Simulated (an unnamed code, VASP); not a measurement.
**One calculation of TiAl3, two programs**

```xyz
4
Lattice="-1.8893 1.8893 4.2418 1.8893 -1.8893 4.2418 1.8893 1.8893 -4.2418" Properties=species:S:1:pos:R:3 pbc="T T T"
Ti    0.0000    0.0000    0.0000
Al    0.0000    0.0000    4.2418
Al    0.0000    1.8893    2.1209
Al    1.8893    0.0000    2.1209
```

Alike in both runs: task single point; functional LDA; k mesh 16 × 16 × 16; occupations gaussian, width 0.15 eV; no spin polarisation.

|  | VASP | unnamed code |
| --- | --- | --- |
| version | VASP 6.6.1 | unnamed code |
| potentials or method | VASP PAW LDA potentials, release 64 (Ti_sv, Al) | scalar-relativistic, plane waves, PAW |
| plane-wave cutoff (eV) | 520 | 520 |
| valence electrons in the cell | 21 | 21 |

|  | VASP | unnamed code | unnamed code less VASP |
| --- | --- | --- | --- |
| gap on the k mesh at the Fermi level (eV) | none | none | - |
| pressure (GPa) | 0.2 | 0.0 | -0.19 |
| traceless stress, the component that is largest in VASP (GPa) | -0.05 | -0.05 | +0.005 |

The unnamed code warns that its potentials were made for another functional, while VASP's fit it. LDA's correlation is that of Perdew and Zunger in VASP and of Perdew and Wang (1992) in the unnamed code. A gap of «none» marks a metal or a gap that the smearing closes.

Time and hardware:

|  | VASP | unnamed code |
| --- | --- | --- |
| wall time | not given | 28 s |
| run on | 1 core | 2 threads |
| processor | Intel Xeon 8259CL | Arm Neoverse N1 |
| launch command | `mpirun -np 1 vasp_std > vasp.out` | `dft run input.yaml --threads 2 --pin off --max-ram 4096MiB --backend cpu --events-out ev --progress --plain --runs-dir out` |

Each time is that of a single run on a host shared with other jobs, which can slow it. A time includes anything else that the run computed. The unnamed code was a development build.
